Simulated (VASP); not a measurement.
Ti, 1 atom in the cell. It takes space group Im-3m (No. 229, cubic). The conventional cell has a = 3.255 Å, b = 3.255 Å, c = 3.255 Å, α = 90.00°, β = 90.00°, γ = 90.00°. Within 3.7 Å of Ti (site symmetry m-3m) lie 14 Ti at 2.82 to 3.26 Å. This isn't the form of Ti at room conditions, which is hcp.

```yaml
Program: VASP 6.6.1
Task: single point
Functional: PBE
Potentials_or_basis: VASP PAW PBE potentials, release 64 (Ti_sv)
Cutoff: 520 eV
k_mesh: 22 × 22 × 22
Occupations: gaussian, width 0.15 eV
Spin: collinear spin
Starting_moments: "[0.1] μB"
Fixed_moment: 0.1 μB
Dipole_correction: no
Further_INCAR_settings: ALGO = Fast; EDIFF = 1e-06; NBANDS = 16
```

Potentials or basis: VASP PAW PBE potentials, release 64 (Ti_sv).

The run is started by

```console
$ cat potpaw_PBE.64/Ti_sv/POTCAR > POTCAR
$ mpirun -np 1 vasp_std > vasp.out
```

Hardware: 1 thread of Intel(R) Xeon(R) 6975P-C (Granite Rapids) (shared host).

Q: How long does it take, and how much memory?

A: It took 72 s on 1 thread of Intel(R) Xeon(R) 6975P-C (Granite Rapids), on a shared host, peak memory 0.25 GiB. Counts: scf iterations 16, k points 328.
